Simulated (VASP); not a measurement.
Set up this calculation in VASP 6.6.1, as the native input.

```yaml
Task: single point
Functional: PBE
Potentials_or_basis: VASP PAW PBE potentials, release 64 (Cd, C, Sb)
Cutoff: 520 eV
k_mesh: 12 × 12 × 4
Occupations: fermi-dirac, width 0.02 eV
Spin: no spin polarisation
Dipole_correction: no
Further_INCAR_settings: ALGO = Normal; EDIFF = 1e-06; NBANDS = 21
```

The structure of CdSb2C lies in POSCAR:

```
CdSb2C
1.0
    3.8836111704      0.0000000000      0.0000000000
   -1.9418055852      3.3633059320      0.0000000000
    0.0000000000      0.0000000000      7.3834847193
Cd C Sb
1 1 2
Direct
    0.3333333333      0.6666666667      0.0322846897
    0.6666666667      0.3333333333      0.5058247427
    0.3333333333      0.6666666667      0.4101986063
    0.6666666667      0.3333333333      0.8016919613
```

These files were run (other wordings do the same):

INCAR

```
PREC     = Accurate       # precision mode
ENCUT    = 520            # plane-wave cutoff, eV
EDIFF    = 1E-6           # SCF threshold, eV
ISMEAR   = -1             # smearing method
SIGMA    = 0.02           # smearing width, eV
LREAL    = False          # projectors in reciprocal space
LASPH    = True           # aspherical terms in the spheres
NELM     = 100            # most SCF steps
ALGO     = Normal         # electronic algorithm
ISIF     = 2              # what is computed and relaxed
LWAVE    = False          # write WAVECAR
LCHARG   = False          # write CHGCAR
GGA      = PE             # functional
NBANDS   = 21             # bands
```

KPOINTS

```
regular mesh
0
Gamma
  12 12 4
```

Potentials or basis: VASP PAW PBE potentials, release 64 (Cd, C, Sb).

Run with:

```bash
$ cat potpaw_PBE.64/Cd/POTCAR potpaw_PBE.64/C/POTCAR potpaw_PBE.64/Sb/POTCAR > POTCAR
$ mpirun -np 1 vasp_std > vasp.out
```

Results of the run:

```yaml
Pressure: 1.6 GPa
Largest_force: 0.168 eV/Å
Band_gap_on_the_k_mesh: zero (bands 13 and 14 overlap by 1.75 eV)
```

Caveat: spin-orbit coupling is left out, which moves the levels of the heavy elements.

Run time: 62 s on 1 thread of Intel(R) Xeon(R) 6975P-C (Granite Rapids) (shared host), peak memory 0.31 GiB.
